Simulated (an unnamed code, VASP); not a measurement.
# One calculation of Ge, two programs

```
Ge
1.0
     3.41137   -7.06561    0.00000
     3.41137    7.06561    0.00000
     0.00000    0.00000    4.07055
Ge
8
Cartesian
  2.1574 2.3697 0.0000
  4.6654 -2.3697 0.0000
  4.6654 2.3697 0.0000
  2.1574 -2.3697 0.0000
  5.5643 -1.2566 2.0353
  1.2584 1.2566 2.0353
  1.2584 -1.2566 2.0353
  5.5643 1.2566 2.0353
```

Alike in both runs: functional PBE; k mesh 6 × 6 × 10; occupations gaussian, width 0.01 eV; no spin polarisation.

The unnamed code relaxed the structure, and its values are those at the end. VASP's run is a single point on that final structure, the one shown.

```csv
,VASP,unnamed code
version,VASP 6.6.1,unnamed code
potentials or method,"VASP PAW PBE potentials, release 64 (Ge_d)","scalar-relativistic, plane waves, PAW"
plane-wave cutoff (eV),520,420
valence electrons in the cell,112,112
```

|  | VASP | unnamed code | unnamed code less VASP |
| --- | --- | --- | --- |
| gap on the k mesh at the Fermi level (eV) | 0.02 | 0.02 | -0.001 |
| least direct gap on the mesh (eV) | 0.02 | 0.02 | -0.001 |
| pressure (GPa) | 0.0 | 0.0 | -0.02 |
| rms of the force components (eV/Å) | 0.004 | 0.004 | -0.0006 |

Time and hardware:

- unnamed code: 5.2 min of wall time on 1 thread of an Arm Neoverse V1, started by `dft run input.yaml --threads 1 --pin off --max-ram 2560MiB --backend cpu --events-out ev --progress --plain --runs-dir out`.

Each time is that of a single run on a host shared with other jobs, which can slow it. The unnamed code's time covers its whole relaxation, of 4 steps. The unnamed code was a development build.
